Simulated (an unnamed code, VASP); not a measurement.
## Two plane-wave programs on GaN

```
Ga N
1.0
     0.00000    2.22760    2.22760
     2.22760    0.00000    2.22760
     2.22760    2.22760    0.00000
Ga N
1 1
Cartesian
  0.0000 0.0000 0.0000
  1.1138 1.1138 1.1138
```

Alike in both runs: functional LDA; k mesh 10 × 10 × 10; occupations gaussian, width 0.02 eV; no spin polarisation.

The unnamed code relaxed the structure, and its values are those at the end. VASP's run is a single point on that final structure, the one shown.

|  | VASP | unnamed code |
| --- | --- | --- |
| version | VASP 6.6.1 | unnamed code |
| potentials or method | VASP PAW LDA potentials, release 64 (Ga_d, N_h) | scalar-relativistic, plane waves, PAW |
| plane-wave cutoff (eV) | 1330 | 420 |
| valence electrons in the cell | 18 | 18 |

The unnamed code gave:

| Quantity | Value |
| --- | --- |
| gap on the k mesh at the Fermi level (eV) | 1.96 |
| least direct gap on the mesh (eV) | 1.96 |
| pressure (GPa) | 0.0 |

**Question.** Which values does VASP return?

**Answer.** gap on the k mesh at the Fermi level (eV): 1.97; least direct gap on the mesh (eV): 1.97; pressure (GPa): 1.0.

The unnamed code warns that its potentials were made for another functional, while VASP's fit it. LDA's correlation is that of Perdew and Zunger in VASP and of Perdew and Wang (1992) in the unnamed code.

Cost of the runs:

|  | unnamed code | VASP |
| --- | --- | --- |
| wall time | 5.2 s | not given |
| run on | 4 threads | 1 core |
| processor | Intel Xeon Platinum 8488C (Sapphire Rapids) | Intel Xeon Platinum 8259CL (Skylake/Cascade Lake) |
| launch command | `dft run input.yaml --threads 4 --pin off --max-ram 10240MiB --backend cpu --events-out ev --progress --plain --runs-dir out` | `mpirun -np 1 vasp_std > vasp.out` |

Each run was timed once on a shared host, so it is rough. The unnamed code's time covers its whole relaxation, of 7 steps. The unnamed code was a development build.
